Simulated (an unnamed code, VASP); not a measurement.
**Si2Mo: VASP beside the unnamed code**

```xyz
3
Lattice="-1.6085 1.6085 3.9366 1.6085 -1.6085 3.9366 1.6085 1.6085 -3.9366" Properties=species:S:1:pos:R:3 pbc="T T T"
Si   -0.1727    0.0000    2.6383
Si    0.0653    0.0000    5.2349
Mo    0.0314    0.0000    0.0000
```

Change from the starting cell: mode 4 frozen in at -0.054 Å and mode 7 at -0.119 Å (largest displacements).

Alike in both runs: task single point; functional PBE; k mesh 18 × 18 × 18; occupations gaussian, width 0.15 eV; no spin polarisation.

|  | VASP | unnamed code |
| --- | --- | --- |
| version | VASP 6.6.1 | unnamed code |
| potentials or method | VASP PAW PBE potentials, release 64 (Si, Mo_sv) | scalar-relativistic, plane waves, PAW |
| plane-wave cutoff (eV) | 520 | 420 |
| valence electrons in the cell | 22 | 22 |

```tsv
	VASP	unnamed code	unnamed code less VASP
gap on the k mesh at the Fermi level (eV)	none	none	-
pressure (GPa)	2.4	2.3	-0.14
traceless stress, the component that is largest in VASP (GPa)	-1.52	-1.48	+0.035
rms of the force components (eV/Å)	0.689	0.689	-0.0001
```

Atom by atom the forces differ by 0.003 eV/Å (rms over components). A gap of «none» marks a metal or a gap that the smearing closes.

Time and hardware:

- unnamed code: 38 s of wall time on 2 threads of an Arm Neoverse V2, started by `dft run input.yaml --threads 2 --pin off --max-ram 4096MiB --backend cpu --events-out ev --progress --plain --runs-dir out`.

Each run was timed once on a shared host, so it is rough. A run may also have computed things that aren't shown. The unnamed code was a development build. These times show the scale of the cost.
